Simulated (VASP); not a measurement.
# Pb (P6_3/mmc) in VASP: notebook, part 2 of 2

VASP 6.6.1. The steps go on from the part before.

### Step 3. Single point, PBEsol, non-collinear spin, zero start, spin-orbit coupling

Contents of INCAR:

```
SYSTEM = Pb
PREC     = Accurate       ! precision mode
ENCUT    = 520            ! plane-wave cutoff, eV
EDIFF    = 1E-6           ! SCF threshold, eV
ISMEAR   = -1             ! smearing method
SIGMA    = 0.05           ! smearing width, eV
LREAL    = .False.        ! projectors in reciprocal space
LASPH    = .True.         ! aspherical terms in the spheres
NELM     = 150            ! most SCF steps
ALGO     = Fast           ! electronic algorithm
ISIF     = 2              ! what is computed and relaxed
LWAVE    = .False.        ! write WAVECAR
LCHARG   = .False.        ! write CHGCAR
MAGMOM   = 0 0 0 0 0 0    ! initial moments
LORBIT   = 11             ! projections on sites
LSORBIT  = .True.         ! spin-orbit coupling
GGA_COMPAT= .False.      
LORBMOM  = .True.       
GGA      = PS             ! functional
NBANDS   = 40             ! bands
```

Contents of KPOINTS:

```
regular mesh
0
Gamma
  7 7 4
  0 0 0
```

Contents of POSCAR:

```
Pb
1.0
    3.4800000000      0.0000000000      0.0000000000
   -1.7400000000      3.0137684052      0.0000000000
    0.0000000000      0.0000000000      5.5900000000
Pb
2
Direct
    0.6666666667      0.3333333333      0.7500000000
    0.3333333333      0.6666666667      0.2500000000
```

Potentials or basis: VASP PAW PBE potentials, release 64 (Pb_d).

The run is started by

```bash
> cat potpaw_PBE.64/Pb_d/POTCAR > POTCAR
> mpirun -np 1 vasp_ncl > vasp.out
```

OUTCAR:

```text
SYSTEM = Pb
   PREC = Accurate
   ENCUT = 520
   EDIFF = 1E-6
   ISMEAR = -1
   LREAL = .False.
   LASPH = .True.
   NELM = 150
   ISIF = 2
   LORBIT = 11
   LSORBIT = .True.
   GGA = PS

 ion  position               nearest neighbor table
   1  0.667  0.333  0.750-   2 3.44   2 3.44   2 3.44   2 3.44   2 3.44   2 3.44
   2  0.333  0.667  0.250-   1 3.44   1 3.44   1 3.44   1 3.44   1 3.44   1 3.44

  LATTYP: Found a hexagonal cell.
 ALAT       =     3.4800000000
 C/A-ratio  =     1.6063218391

  Lattice vectors:

 A1 = (   3.4800000000,   0.0000000000,   0.0000000000)
 A2 = (  -1.7400000000,   3.0137684052,   0.0000000000)
 A3 = (   0.0000000000,   0.0000000000,   5.5900000000)

Analysis of symmetry for initial positions (statically):
=====================================================================
 Subroutine PRICEL returns:
 Original cell was already a primitive cell.

 Routine SETGRP: Setting up the symmetry group for a
 hexagonal supercell.

 Subroutine GETGRP returns: Found 24 space group operations
 (whereof 12 operations were pure point group operations)
 out of a pool of 24 trial point group operations.

The static configuration has the point symmetry D_3d.
 The point group associated with its full space group is D_6h.

Analysis of symmetry for dynamics (positions and initial velocities):
=====================================================================
 Subroutine PRICEL returns:
 Original cell was already a primitive cell.

 Routine SETGRP: Setting up the symmetry group for a
 hexagonal supercell.

 Subroutine GETGRP returns: Found 24 space group operations
 (whereof 12 operations were pure point group operations)
 out of a pool of 24 trial point group operations.

The dynamic configuration has the point symmetry D_3d.
 The point group associated with its full space group is D_6h.

Analysis of structural, dynamic, and magnetic symmetry:
[... 1248 lines left out ...]
 ----------------------------------------
  1        -0.000  -0.000  -0.000
  2        -0.000   0.000  -0.000
 ----------------------------------------
           -0.000   0.000  -0.000

 orbital moment (z)

 # of ion     p       d       tot
 ----------------------------------------
  1         0.000   0.000   0.000
  2        -0.000   0.000  -0.000
 ----------------------------------------
           -0.000   0.000  -0.000

 Spin-Orbit-Coupling matrix elements

 Ion:    1  E_soc:     -1.1350700
 l=   1
     0.0000000    -0.1210932    -0.1224079
    -0.1210932     0.0000000    -0.1210932
    -0.1224079    -0.1210932     0.0000000
 l=   2
     0.0000000    -0.0134770     0.0000000    -0.0134770    -0.0542674
    -0.0134770     0.0000000    -0.0406295    -0.0135062    -0.0134770
     0.0000000    -0.0406295     0.0000000    -0.0406295     0.0000000
    -0.0134770    -0.0135062    -0.0406295     0.0000000    -0.0134770
    -0.0542674    -0.0134770     0.0000000    -0.0134770     0.0000000
 l=   3
     0.0000000     0.0000000     0.0000000     0.0000000     0.0000000     0.0000000     0.0000000
     0.0000000     0.0000000     0.0000000     0.0000000     0.0000000     0.0000000     0.0000000
     0.0000000     0.0000000     0.0000000     0.0000000     0.0000000     0.0000000     0.0000000
     0.0000000     0.0000000     0.0000000     0.0000000     0.0000000     0.0000000     0.0000000
     0.0000000     0.0000000     0.0000000     0.0000000     0.0000000     0.0000000     0.0000000
     0.0000000     0.0000000     0.0000000     0.0000000     0.0000000     0.0000000     0.0000000
     0.0000000     0.0000000     0.0000000     0.0000000     0.0000000     0.0000000     0.0000000

 Ion:    2  E_soc:     -1.1350700
 l=   1
     0.0000000    -0.1210932    -0.1224079
    -0.1210932     0.0000000    -0.1210932
    -0.1224079    -0.1210932     0.0000000
 l=   2
     0.0000000    -0.0134770     0.0000000    -0.0134770    -0.0542674
    -0.0134770     0.0000000    -0.0406295    -0.0135062    -0.0134770
     0.0000000    -0.0406295     0.0000000    -0.0406295     0.0000000
    -0.0134770    -0.0135062    -0.0406295     0.0000000    -0.0134770
    -0.0542674    -0.0134770     0.0000000    -0.0134770     0.0000000
 l=   3
     0.0000000     0.0000000     0.0000000     0.0000000     0.0000000     0.0000000     0.0000000
     0.0000000     0.0000000     0.0000000     0.0000000     0.0000000     0.0000000     0.0000000
     0.0000000     0.0000000     0.0000000     0.0000000     0.0000000     0.0000000     0.0000000
     0.0000000     0.0000000     0.0000000     0.0000000     0.0000000     0.0000000     0.0000000
     0.0000000     0.0000000     0.0000000     0.0000000     0.0000000     0.0000000     0.0000000
     0.0000000     0.0000000     0.0000000     0.0000000     0.0000000     0.0000000     0.0000000
     0.0000000     0.0000000     0.0000000     0.0000000     0.0000000     0.0000000     0.0000000

 total charge

# of ion       s       p       d       tot
------------------------------------------
    1        1.384   0.774   9.811  11.968
    2        1.384   0.774   9.811  11.968
--------------------------------------------------
tot          2.767   1.548  19.621  23.937

 magnetization (x)

# of ion       s       p       d       tot
------------------------------------------
    1        0.000  -0.000  -0.000  -0.000
    2        0.000   0.000  -0.000   0.000
--------------------------------------------------
tot          0.000   0.000  -0.000   0.000

 magnetization (y)

# of ion       s       p       d       tot
------------------------------------------
    1        0.000   0.000   0.000   0.000
    2        0.000   0.000   0.000   0.000
--------------------------------------------------
tot          0.000   0.000   0.000   0.000

 magnetization (z)

# of ion       s       p       d       tot
------------------------------------------
    1        0.000   0.000   0.000   0.000
    2        0.000   0.000   0.000   0.000
--------------------------------------------------
tot          0.000   0.000   0.000   0.000
```

OSZICAR:

```text
N       E                     dE             d eps       ncg     rms          rms(c)
DAV:   1     0.352940977719E+03    0.35294E+03   -0.13578E+04  1920   0.174E+03
DAV:   2     0.284668221526E+02   -0.32447E+03   -0.31598E+03  1936   0.482E+02
DAV:   3    -0.739876783724E+01   -0.35866E+02   -0.35235E+02  2368   0.198E+02
DAV:   4    -0.901482549196E+01   -0.16161E+01   -0.16144E+01  2336   0.462E+01
DAV:   5    -0.908641459479E+01   -0.71589E-01   -0.71587E-01  2744   0.883E+00    0.870E-01
RMM:   6    -0.906418878909E+01    0.22226E-01   -0.40133E-02  2224   0.270E+00    0.404E-01
RMM:   7    -0.905814352466E+01    0.60453E-02   -0.19537E-02  2236   0.145E+00    0.265E-01
RMM:   8    -0.905831210091E+01   -0.16858E-03   -0.82753E-03  2809   0.865E-01    0.437E-02
RMM:   9    -0.905819303910E+01    0.11906E-03   -0.14504E-03  3040   0.415E-01    0.180E-02
RMM:  10    -0.905821115237E+01   -0.18113E-04   -0.34246E-04  3137   0.161E-01    0.741E-03
RMM:  11    -0.905821282830E+01   -0.16759E-05   -0.59848E-05  3103   0.661E-02    0.354E-03
RMM:  12    -0.905821245079E+01    0.37751E-06   -0.10935E-05  2237   0.247E-02    0.157E-03
RMM:  13    -0.905821173840E+01    0.71238E-06   -0.19976E-06  1493   0.166E-02
   1 F= -.90582117E+01 E0= -.90533425E+01  d E =-.973850E-02  mag=    -0.0000     0.0000     0.0000
```

stdout:

```text
POSCAR found type information on POSCAR Pb
 POSCAR found :  1 types and       2 ions
 scaLAPACK will be used
 -----------------------------------------------------------------------------
|                                                                             |
|                                                                             |
|     You enforced a specific xc type in the INCAR file but a different       |
|     I HOPE YOU KNOW WHAT YOU ARE DOING!                                     |
|                                                                             |
 -----------------------------------------------------------------------------

 LDA part: xc-table for (Slater+PW92), standard interpolation
 POSCAR, INCAR and KPOINTS ok, starting setup
 FFT: planning ... GRIDC
 FFT: planning ... GRID_SOFT
 FFT: planning ... GRID
 WAVECAR not read
 entering main loop
```

It took 3 min on 1 thread of Oxide Virtual Turin-like, shared host; peak memory 0.3 GiB.

What came out:

```yaml
Free_energy: -9.0582 eV
Pressure: 0.8 GPa
Net_moment: 0.00 μB per cell
Valence_electrons_inside_the_program's_atomic_spheres: Pb 11.97
```

Stress tensor (GPa, compression positive):
```
1.07 0.00 0.00
0.00 1.07 0.00
0.00 0.00 0.33
```

Moments on the atoms (μB; x, y, z):
```
Pb  0.00 0.00 0.00
Pb  0.00 0.00 0.00
```

Caveat: the PAW data sets were made with another functional, which shifts forces and pressure a little.

### Step 4. Relaxation of cell and atoms, r2SCAN

POSCAR is that of step 3.

Contents of INCAR.step1:

```
ALGO     = Normal         # electronic algorithm
EDIFF    = 1E-4           # SCF threshold, eV
ENCUT    = 600            # plane-wave cutoff, eV
GGA      = PE             # functional
ISMEAR   = -1             # smearing method
LASPH    = T              # aspherical terms in the spheres
LCHARG   = F              # write CHGCAR
LREAL    = F              # projectors in reciprocal space
LWAVE    = T              # write WAVECAR
NELM     = 80             # most SCF steps
PREC     = Accurate       # precision mode
SIGMA    = 0.05           # smearing width, eV
```

Contents of INCAR.step2:

```
ALGO     = Normal         # electronic algorithm
EDIFF    = 1E-6           # SCF threshold, eV
EDIFFG   = -0.01          # ionic threshold
ENCUT    = 600            # plane-wave cutoff, eV
IBRION   = 2              # ionic algorithm
ISIF     = 3              # what is computed and relaxed
ISMEAR   = -1             # smearing method
ISTART   = 1            
LASPH    = T              # aspherical terms in the spheres
LCHARG   = F              # write CHGCAR
LMIXTAU  = T            
LREAL    = F              # projectors in reciprocal space
LWAVE    = F              # write WAVECAR
METAGGA  = R2SCAN         # meta-GGA
NELM     = 80             # most SCF steps
NSW      = 60             # ionic steps
PREC     = Accurate       # precision mode
SIGMA    = 0.05           # smearing width, eV
```

Contents of KPOINTS:

```
k-points
0
Gamma
  9 9 5
```

Potentials or basis: VASP PAW PBE potentials, release 64 (Pb_d).

The run is started by

```bash
> cat potpaw_PBE.64/Pb_d/POTCAR > POTCAR
> cp INCAR.step1 INCAR
> mpirun -np 1 vasp_std > vasp.out
> cp INCAR.step2 INCAR
> mpirun -np 1 vasp_std > vasp.out
```

OUTCAR:

```text
EDIFF = 1E-6
   EDIFFG = -0.01
   ENCUT = 600
   IBRION = 2
   ISIF = 3
   ISMEAR = -1
   ISTART = 1
   LASPH = T
   LREAL = F
   METAGGA = R2SCAN
   NELM = 80
   NSW = 60
   PREC = Accurate

 ion  position               nearest neighbor table
   1  0.667  0.333  0.750-   2 3.44   2 3.44   2 3.44   2 3.44   2 3.44   2 3.44
   2  0.333  0.667  0.250-   1 3.44   1 3.44   1 3.44   1 3.44   1 3.44   1 3.44

  LATTYP: Found a hexagonal cell.
 ALAT       =     3.4800000000
 C/A-ratio  =     1.6063218391

  Lattice vectors:

 A1 = (   3.4800000000,   0.0000000000,   0.0000000000)
 A2 = (  -1.7400000000,   3.0137684052,   0.0000000000)
 A3 = (   0.0000000000,   0.0000000000,   5.5900000000)

Analysis of symmetry for initial positions (statically):
=====================================================================
 Subroutine PRICEL returns:
 Original cell was already a primitive cell.

 Routine SETGRP: Setting up the symmetry group for a
 hexagonal supercell.

 Subroutine GETGRP returns: Found 24 space group operations
 (whereof 12 operations were pure point group operations)
 out of a pool of 24 trial point group operations.

The static configuration has the point symmetry D_3d.
 The point group associated with its full space group is D_6h.

Analysis of symmetry for dynamics (positions and initial velocities):
=====================================================================
 Subroutine PRICEL returns:
 Original cell was already a primitive cell.

 Routine SETGRP: Setting up the symmetry group for a
 hexagonal supercell.

 Subroutine GETGRP returns: Found 24 space group operations
 (whereof 12 operations were pure point group operations)
 out of a pool of 24 trial point group operations.

The dynamic configuration has the point symmetry D_3d.
 The point group associated with its full space group is D_6h.

 Subroutine INISYM returns: Found 24 space group operations
[... 123 lines left out ...]
   LHFCALC =     F    Hartree Fock is set to
   AEXX    =    0.0000 exact exchange contribution
   IVDW    =     0    specifies the selected vdW correction
   LEPSILON=     F    determine dielectric tensor
   LRPA    =     F    only Hartree local field effects (RPA)
 conjugate gradient relaxation of ions
 non-spin polarized calculation
  energy-cutoff  :      600.00
  volume of cell :       58.63
 maximum number of plane-waves:      1971
 NGX is ok and might be reduce to    28

--------------------------------------- Ionic step        1  -------------------------------------------

 number of electron      27.9999996 magnetization

 Free energy of the ion-electron system (eV)
  ---------------------------------------------------
  ext. energy  EPLUGINS =         0.00000000
  ---------------------------------------------------
  free energy    TOTEN  =      -112.47276486 eV

  energy without entropy =     -112.46346526  energy(sigma->0) =     -112.46811506

------------------------ aborting loop because EDIFF is reached ----------------------------------------

  FORCE on cell =-STRESS in cart. coord.  units (eV):
  Direction    XX          YY          ZZ          XY          YZ          ZX
  --------------------------------------------------------------------------------------
  -------------------------------------------------------------------------------------
  Total        0.5794058      0.5794058      2.0893516      0.0000000     -0.0000000      0.0000000
  in kB       15.8340678     15.8340678     57.0980369      0.0000000     -0.0000000      0.0000000
  external PRESSURE =      29.5887242 kB  Pullay stress =       0.0000000 kB
[... 239 lines left out ...]
--------------------------------------- Ionic step        8  -------------------------------------------

 number of electron      27.9999997 magnetization

 Free energy of the ion-electron system (eV)
  ---------------------------------------------------
  ext. energy  EPLUGINS =         0.00000000
  ---------------------------------------------------
  free energy    TOTEN  =      -112.52961443 eV

  energy without entropy =     -112.51726983  energy(sigma->0) =     -112.52344213

 E-fermi :   6.9088     XC(G=0): -10.8213

 val. band max:        6.8986735568   @ k =   0.3333   0.2222   0.0000
 cond. band min:       6.9197531474   @ k =   0.3333   0.3333   0.2000
 fundamental gap:      0.0210795906
 Fermi energy:         6.9088222941

 k-point     1 :       0.0000    0.0000    0.0000
  band No.  band energies     occupation
      1     -10.7543      2.00000
      2     -10.7476      2.00000
      3     -10.7167      2.00000
      4     -10.7167      2.00000
      5     -10.6996      2.00000
      6     -10.6996      2.00000
[... 481 lines left out ...]
      5     -10.6055      2.00000
      6     -10.6033      2.00000
[... 10 lines left out ...]
     17       9.4170      0.00000
     18       9.4170      0.00000

 [... further k-points ...]

------------------------ aborting loop because EDIFF is reached ----------------------------------------

  FORCE on cell =-STRESS in cart. coord.  units (eV):
  Direction    XX          YY          ZZ          XY          YZ          ZX
  --------------------------------------------------------------------------------------
  -------------------------------------------------------------------------------------
  Total        0.0022741      0.0022741     -0.0097843     -0.0000000      0.0000000      0.0000000
  in kB        0.0588976      0.0588976     -0.2534089     -0.0000000      0.0000000      0.0000000
  external PRESSURE =      -0.0452045 kB  Pullay stress =       0.0000000 kB
[... 17 lines left out ...]
  FREE ENERGIE OF THE ION-ELECTRON SYSTEM (eV)
  ---------------------------------------------------
  free  energy   TOTEN  =      -112.5296144284 eV

  energy  without entropy=     -112.5172698269  energy(sigma->0) =     -112.52344213

 reached required accuracy - stopping structural energy minimisation
```

OUTCAR.step1:

```text
EDIFF = 1E-4
   ENCUT = 600
   GGA = PE
   ISMEAR = -1
   LASPH = T
   LREAL = F
[... 726 lines left out ...]
 -----------------------------------------------------------------------------------
      1.74000      1.00459      4.19250        -0.000000      0.000000      0.000000
     -0.00000      2.00918      1.39750         0.000000     -0.000000      0.000000
 -----------------------------------------------------------------------------------
    total drift:                               -0.000000      0.000000      0.000000

  FREE ENERGIE OF THE ION-ELECTRON SYSTEM (eV)
  ---------------------------------------------------
  free  energy   TOTEN  =        -7.0143801378 eV

  energy  without entropy=       -7.0038154419  energy(sigma->0) =       -7.00909779
```

OSZICAR.step1:

```text
N       E                     dE             d eps       ncg     rms          rms(c)
DAV:   1     0.294951566000E+03    0.29495E+03   -0.15932E+04  1296   0.213E+03
DAV:   2     0.128604579399E+02   -0.28209E+03   -0.27870E+03  1300   0.458E+02
DAV:   3    -0.645310920978E+01   -0.19314E+02   -0.19053E+02  1618   0.150E+02
DAV:   4    -0.701832386194E+01   -0.56521E+00   -0.55946E+00  1564   0.292E+01
DAV:   5    -0.704191870758E+01   -0.23595E-01   -0.23593E-01  1628   0.528E+00    0.799E-01
DAV:   6    -0.702043298949E+01    0.21486E-01   -0.40280E-02  1672   0.304E+00    0.394E-01
DAV:   7    -0.701461392121E+01    0.58191E-02   -0.17255E-02  1696   0.196E+00    0.123E-01
DAV:   8    -0.701439046331E+01    0.22346E-03   -0.12498E-03  1588   0.546E-01    0.156E-02
DAV:   9    -0.701438013779E+01    0.10326E-04   -0.73431E-05   702   0.156E-01
   1 F= -.70143801E+01 E0= -.70090978E+01  d E =-.105647E-01
```

Run time: 21 min. Hardware: 1 thread of Oxide Virtual Turin-like, shared host; peak memory 0.19 GiB.

Results:

```yaml
Free_energy: -112.5296 eV
Relaxed_volume: 30.93 Å³/atom
Relaxed_cell: a = 3.469 Å, b = 3.469 Å, c = 5.934 Å, α = 90.00°, β = 90.00°, γ = 120.00°
Space_group_after_relaxing_to_0.1_Å: P6_3/mmc (No. 194)
Energy_gained_by_relaxing: 28.4 meV/atom
Ionic_steps: 8
Pressure_after_relaxing: 0.0 GPa
Band_gap_on_the_k_mesh: zero (bands 14 and 15 overlap by 8.13 eV)
```

The path:
| step | energy change (eV) | largest force (eV/Å) | pressure (GPa) | volume (Å³) |
| --- | --- | --- | --- | --- |
| 1 | 0.0000 | 0.0000 | 2.96 | 58.63 |
| 2 | -0.0475 | 0.0000 | -0.97 | 63.32 |
| 3 | -0.0488 | 0.0000 | -0.48 | 62.59 |
| 4 | -0.0553 | 0.0000 | -0.18 | 62.09 |
| 5 | -0.0567 | 0.0000 | 0.06 | 61.77 |
| 6 | -0.0568 | 0.0000 | 0.10 | 61.69 |
| 7 | -0.0568 | 0.0000 | 0.11 | 61.68 |
| 8 | -0.0568 | 0.0000 | 0.00 | 61.86 |

Final structure:
```cif
data_structure
_symmetry_space_group_name_H-M 'P 1'
_symmetry_Int_Tables_number 1
_cell_length_a 3.4695
_cell_length_b 3.4695
_cell_length_c 5.9341
_cell_angle_alpha 90.000
_cell_angle_beta 90.000
_cell_angle_gamma 120.000
_cell_volume 61.86
loop_
_atom_site_label
_atom_site_type_symbol
_atom_site_fract_x
_atom_site_fract_y
_atom_site_fract_z
_atom_site_occupancy
Pb1 Pb 0.66667 0.33333 0.75000 1
Pb2 Pb 0.33333 0.66667 0.25000 1
```

Caveat: the PAW data sets were made with another functional, which shifts forces and pressure a little; spin-orbit coupling is left out, which moves the levels of the heavy elements.

### Step 5. Overview

```csv
task,level,spin,cell,k mesh,cutoff (eV),gap on the mesh (eV),pressure (GPa),relaxed volume (Å³/atom)
relaxation of cell and atoms,BLYP,off,relaxed,9 × 9 × 5,600,none,0.0,34.97
single point,PBEsol,"non-collinear, zero start, SOC",as given,7 × 7 × 4,520,-,0.8,-
relaxation of cell and atoms,r2SCAN,off,relaxed,9 × 9 × 5,600,none,0.0,30.93
```

Alike in all rows: potentials or basis VASP PAW PBE potentials, release 64 (Pb_d); smearing fermi-dirac 0.05 eV.

Caveats: the PAW data sets were made with another functional, which shifts forces and pressure a little; spin-orbit coupling is left out, which moves the levels of the heavy elements (at least some runs); the volume moved by over 15 % at a fixed basis, so the end points are rough (at least some runs).

Absolute energies hang on the potentials; compare differences alone.

The gap in the log of VASP goes by the Fermi energy; the results here count the filled bands.